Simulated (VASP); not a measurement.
# BaSbPbF (P4/nmm) in VASP: single point with PBE

Aim: the single point of BaSbPbF with PBE.

All numbers are computed with VASP 6.6.1; they aren't measurements. Logs are shortened: lines on timing, memory, paths and dates and some standing lists are left out, and cuts for length are marked.

### Step 1. The cell of the first run

The structure is tetragonal, space group P4/nmm (No. 129). Conventional cell: a = 4.625 Å, b = 4.625 Å, c = 9.838 Å, α = 90.00°, β = 90.00°, γ = 90.00°. Within 3.7 Å of Ba (site symmetry 4mm) lie 4 F at 2.70 Å and 4 Sb at 3.69 Å. Within 3.9 Å of Pb (site symmetry -4m2) lie 4 Sb at 2.94 Å and 4 Pb at 3.27 Å. Within 3.9 Å of Sb (site symmetry 4mm) lie 4 Pb at 2.94 Å and 4 Ba at 3.69 Å and 4 F at 3.87 Å. F (site symmetry -4m2) has 4 Ba at 2.70 Å and 4 F at 3.27 Å within 3.6 Å.

### Step 2. Single point, PBE

Input file INCAR:

```
SYSTEM = BaSbPbF
PREC = Accurate ; ENCUT = 600
EDIFF = 1E-6 ; ISMEAR = -1
SIGMA = 0.1 ; LREAL = .FALSE.
LASPH = .TRUE. ; NELM = 120
ALGO = Normal ; ISIF = 2
LWAVE = .FALSE. ; LCHARG = .FALSE.
GGA = PE ; NBANDS = 46
GGA_COMPAT = .FALSE.
```

Input file KPOINTS:

```
Automatic mesh
0
G
  7 7 4
  0 0 0
```

Input file POSCAR:

```
BaSbPbF
1.0
    4.6254040000      0.0000000000      0.0000000000
    0.0000000000      4.6254040000      0.0000000000
    0.0000000000      0.0000000000      9.8382770000
Ba Pb Sb F
2 2 2 2
Direct
    0.2500000000      0.2500000000      0.3586500000
    0.7500000000      0.7500000000      0.6413500000
    0.2500000000      0.7500000000      0.0000000000
    0.7500000000      0.2500000000      0.0000000000
    0.2500000000      0.2500000000      0.8148600000
    0.7500000000      0.7500000000      0.1851400000
    0.2500000000      0.7500000000      0.5000000000
    0.7500000000      0.2500000000      0.5000000000
```

Potentials or basis: VASP PAW PBE potentials, release 64 (Ba_sv, Pb_d, Sb, F).

Launch:

```
$ cat potpaw_PBE.64/Ba_sv/POTCAR potpaw_PBE.64/Pb_d/POTCAR potpaw_PBE.64/Sb/POTCAR potpaw_PBE.64/F/POTCAR > POTCAR
$ mpirun -np 1 vasp_std > vasp.out
```

OUTCAR:

```text
SYSTEM = BaSbPbF
   PREC = Accurate
   ENCUT = 600
   EDIFF = 1E-6
   ISMEAR = -1
   LREAL = .FALSE.
   LASPH = .TRUE.
   NELM = 120
   ISIF = 2
   GGA = PE

 ion  position               nearest neighbor table
   1  0.250  0.250  0.359-   7 2.70   8 2.70   7 2.70   8 2.70   6 3.69   6 3.69   6 3.69   6 3.69
                             4 4.22   3 4.22   4 4.22   3 4.22   2 4.29   2 4.29   2 4.29   2 4.29
   2  0.750  0.750  0.641-   7 2.70   8 2.70   8 2.70   7 2.70   5 3.69   5 3.69   5 3.69   5 3.69
                             3 4.22   4 4.22   4 4.22   3 4.22   1 4.29   1 4.29   1 4.29   1 4.29
   3  0.250  0.750  0.000-   5 2.94   6 2.94   5 2.94   6 2.94   4 3.27   4 3.27   4 3.27   4 3.27
                             2 4.22   1 4.22   2 4.22   1 4.22
   4  0.750  0.250  0.000-   5 2.94   6 2.94   6 2.94   5 2.94   3 3.27   3 3.27   3 3.27   3 3.27
                             1 4.22   2 4.22   2 4.22   1 4.22
   5  0.250  0.250  0.815-   3 2.94   4 2.94   3 2.94   4 2.94   2 3.69   2 3.69   2 3.69   2 3.69

   6  0.750  0.750  0.185-   3 2.94   4 2.94   4 2.94   3 2.94   1 3.69   1 3.69   1 3.69   1 3.69

   7  0.250  0.750  0.500-   1 2.70   2 2.70   1 2.70   2 2.70
   8  0.750  0.250  0.500-   1 2.70   2 2.70   2 2.70   1 2.70

  LATTYP: Found a simple tetragonal cell.
 ALAT       =     4.6254040000
 C/A-ratio  =     2.1270092299

  Lattice vectors:

 A1 = (   4.6254040000,   0.0000000000,   0.0000000000)
 A2 = (   0.0000000000,   4.6254040000,   0.0000000000)
 A3 = (   0.0000000000,   0.0000000000,   9.8382770000)

Analysis of symmetry for initial positions (statically):
=====================================================================
 Subroutine PRICEL returns:
 Original cell was already a primitive cell.

 Routine SETGRP: Setting up the symmetry group for a
 simple tetragonal supercell.

 Subroutine GETGRP returns: Found 16 space group operations
 (whereof  4 operations were pure point group operations)
 out of a pool of 16 trial point group operations.

The static configuration has the point symmetry C_2h.
 The point group associated with its full space group is D_4h.

Analysis of symmetry for dynamics (positions and initial velocities):
=====================================================================
 Subroutine PRICEL returns:
 Original cell was already a primitive cell.

 Routine SETGRP: Setting up the symmetry group for a
 simple tetragonal supercell.

 Subroutine GETGRP returns: Found 16 space group operations
 (whereof  4 operations were pure point group operations)
 out of a pool of 16 trial point group operations.

The dynamic configuration has the point symmetry C_2h.
 The point group associated with its full space group is D_4h.

[... 120 lines left out ...]
   PSTRESS=    0.0 pullay stress
   NELECT =      72.0000    total number of electrons
   NUPDOWN=      -1.0000    fix difference up-down
   EMIN   =  10.00;   EMAX   =-10.00  energy-range for DOS
   EFERMI =   0.00;   METHOD = LEGACY
   ISMEAR =    -1;   SIGMA  =   0.10  broadening in eV -4-tet -1-fermi 0-gaus
   EFERMI_NEDOS =   21; number of points for ismear=-14 and -15
   IALGO  =     38    algorithm
   IMIX   =      4    mixing-type and parameters
     AMIX     =   0.40;   BMIX     =  1.00
     AMIX_MAG =   1.60;   BMIX_MAG =  1.00
  volume/ion in A,a.u.               =      26.31       177.55
  Fermi-wavevector in a.u.,A,eV,Ry     =   1.144932  2.163607 17.835446  1.310868
  Thomas-Fermi vector in A             =   2.281622
   LORBIT       =      0    0 simple, 1 ext, 2 COOP (PROOUT), +10 PAW based schemes
   GGA     = PE    functional components
   LHFCALC =     F    Hartree Fock is set to
   AEXX    =    0.0000 exact exchange contribution
   IVDW    =     0    specifies the selected vdW correction
   LEPSILON=     F    determine dielectric tensor
   LRPA    =     F    only Hartree local field effects (RPA)
 non-spin polarized calculation
  energy-cutoff  :      600.00
  volume of cell :      210.48
 maximum number of plane-waves:      7052
 NGX is ok and might be reduce to    40

 number of electron      71.9999997 magnetization

 Free energy of the ion-electron system (eV)
  ---------------------------------------------------
  ext. energy  EPLUGINS =         0.00000000
  ---------------------------------------------------
  free energy    TOTEN  =       -34.43863875 eV

  energy without entropy =      -34.37626793  energy(sigma->0) =      -34.40745334

 E-fermi :   6.2581     XC(G=0):  -9.5609

 val. band max:        6.2509399712   @ k =   0.1429   0.0000   0.0000
 cond. band min:       6.2729794977   @ k =   0.1429   0.0000   0.2500
 fundamental gap:      0.0220395264
 Fermi energy:         6.2581353791

 k-point     1 :       0.0000    0.0000    0.0000
  band No.  band energies     occupation
      1     -22.4132      2.00000
      2     -22.2753      2.00000
      3     -18.1897      2.00000
      4     -18.1883      2.00000
      5     -11.6664      2.00000
      6     -11.5754      2.00000
[... 1165 lines left out ...]
     45       9.4557      0.00000
     46       9.6953      0.00000

 [... further k-points ...]

------------------------ aborting loop because EDIFF is reached ----------------------------------------

  FORCE on cell =-STRESS in cart. coord.  units (eV):
  Direction    XX          YY          ZZ          XY          YZ          ZX
  --------------------------------------------------------------------------------------
  -------------------------------------------------------------------------------------
  Total       14.6192446     14.6192446     12.4325597      0.0000000      0.0000000      0.0000000
  in kB      111.2800024    111.2800024     94.6352093      0.0000000      0.0000000      0.0000000
  external PRESSURE =     105.7317380 kB  Pullay stress =       0.0000000 kB

 VOLUME and BASIS-vectors are now :
 -----------------------------------------------------------------------------
  energy-cutoff  :      600.00
  volume of cell :      210.48
      direct lattice vectors                 reciprocal lattice vectors
     4.625404000  0.000000000  0.000000000     0.216197331  0.000000000  0.000000000
     0.000000000  4.625404000  0.000000000     0.000000000  0.216197331  0.000000000
     0.000000000  0.000000000  9.838277000     0.000000000  0.000000000  0.101643814

 POSITION                                       TOTAL-FORCE (eV/Angst)
 -----------------------------------------------------------------------------------
      1.15635      1.15635      3.52850         0.000000      0.000000      0.335337
      3.46905      3.46905      6.30978         0.000000      0.000000     -0.335337
      1.15635      3.46905      0.00000         0.000000     -0.000000      0.000000
      3.46905      1.15635      0.00000        -0.000000      0.000000      0.000000
      1.15635      1.15635      8.01682         0.000000      0.000000     -2.257987
      3.46905      3.46905      1.82146         0.000000      0.000000      2.257987
      1.15635      3.46905      4.91914        -0.000000     -0.000000      0.000000
      3.46905      1.15635      4.91914        -0.000000      0.000000     -0.000000
 -----------------------------------------------------------------------------------
    total drift:                                0.000000      0.000000      0.000000

  FREE ENERGIE OF THE ION-ELECTRON SYSTEM (eV)
  ---------------------------------------------------
  free  energy   TOTEN  =       -34.4386387462 eV

  energy  without entropy=      -34.3762679303  energy(sigma->0) =      -34.40745334
```

Run time: 7.7 min. Hardware: 1 thread of Intel Xeon (Emerald Rapids), shared host; peak memory 0.58 GiB.

Results:

```yaml
Free_energy: -34.4386 eV
Pressure: 10.6 GPa
Largest_force: 2.258 eV/Å
Band_gap_on_the_k_mesh: zero (bands 36 and 37 overlap by 0.71 eV)
```

Forces on the atoms (eV/Å):
```
Ba   0.000  0.000  0.335
Ba   0.000  0.000 -0.335
Pb   0.000  0.000  0.000
Pb   0.000  0.000  0.000
Sb   0.000  0.000 -2.258
Sb   0.000  0.000  2.258
F    0.000  0.000  0.000
F    0.000  0.000  0.000
```

Stress tensor (GPa, compression positive):
```
11.13  0.00  0.00
 0.00 11.13  0.00
 0.00  0.00  9.46
```

Levels at points of the mesh, in eV from the Fermi level:
```tsv
k point	band 34	band 35	band 36	band 37	band 38	band 39
(0.00, 0.00, 0.00)	-1.44	-1.44	-0.56	-0.47	0.13	1.72
(0.00, 0.00, 0.50)	-1.45	-1.45	-0.61	-0.07	0.04	1.71
```

Caveat: the cell stands under pressure; spin-orbit coupling is left out, which moves the levels of the heavy elements; forces of over 1 eV/Å act on the atoms, so gaps and moduli don't describe the material at rest.

The gap in the log of VASP goes by the Fermi energy; the results here count the filled bands.